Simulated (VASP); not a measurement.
Set up this calculation in VASP 6.6.1, as the native input.

- Task: relaxation of cell and atoms
- Functional: PBEsol
- Potentials or basis: VASP PAW PBE potentials, release 64 (Ni)
- Cutoff: 600 eV
- k mesh: 9 × 9 × 9
- Occupations: gaussian, width 0.05 eV
- Spin: collinear spin, ferromagnetic start
- Starting moments: [1.5] μB
- Dipole correction: no
- Further INCAR settings: ALGO = Normal; EDIFF = 1e-07; IBRION = 2; EDIFFG = -0.01; NSW = 50; ISIF = 3

The structure of Ni lies in POSCAR:

```
Ni
1.0
    2.2900000000      0.0000000000      0.0000000000
    0.0000000000      2.2900000000      0.0000000000
    0.0000000000      0.0000000000      2.2900000000
Ni
1
Direct
    0.0000000000      0.0000000000      0.0000000000
```

This isn't the form of Ni at room conditions, which is fcc.

These files were run (other wordings do the same):

INCAR

```
  PREC = Accurate
  ENCUT = 600
  EDIFF = 1E-7
  ISMEAR = 0
  SIGMA = 0.05
  LREAL = False
  LASPH = True
  NELM = 200
  ALGO = Normal
  ISIF = 3
  LWAVE = False
  LCHARG = False
  ISPIN = 2
  MAGMOM = 1.5
  LORBIT = 11
  LMAXMIX = 4
  GGA = PS
  IBRION = 2
  NSW = 50
  EDIFFG = -0.01
  GGA_COMPAT = False
  NELMIN = 4
```

KPOINTS

```
regular mesh
0
Gamma
  9 9 9
```

Potentials or basis: VASP PAW PBE potentials, release 64 (Ni).

Launch:

```bash
$ cat potpaw_PBE.64/Ni/POTCAR > POTCAR
$ mpirun -np 1 vasp_std > vasp.out
```

Results of the run:

* Relaxed volume: 11.97 Å³/atom
* Relaxed cell: a = 2.287 Å, b = 2.287 Å, c = 2.287 Å, α = 90.00°, β = 90.00°, γ = 90.00°
* Space group after relaxing (to 0.1 Å): Pm-3m (No. 221)
* Energy gained by relaxing: 0.1 meV/atom
* Ionic steps: 3
* Pressure after relaxing: 0.0 GPa
* Net moment: 0.50 μB per cell
* Site moments: Ni +0.49 μB
* Valence electrons inside the program's atomic spheres: Ni 9.33

Caveat: the PAW data sets were made with another functional, which shifts forces and pressure a little.

Run time: 26 s on 1 thread of Intel(R) Xeon(R) Processor (Emerald Rapids), with other jobs on the host, peak memory 0.13 GiB.
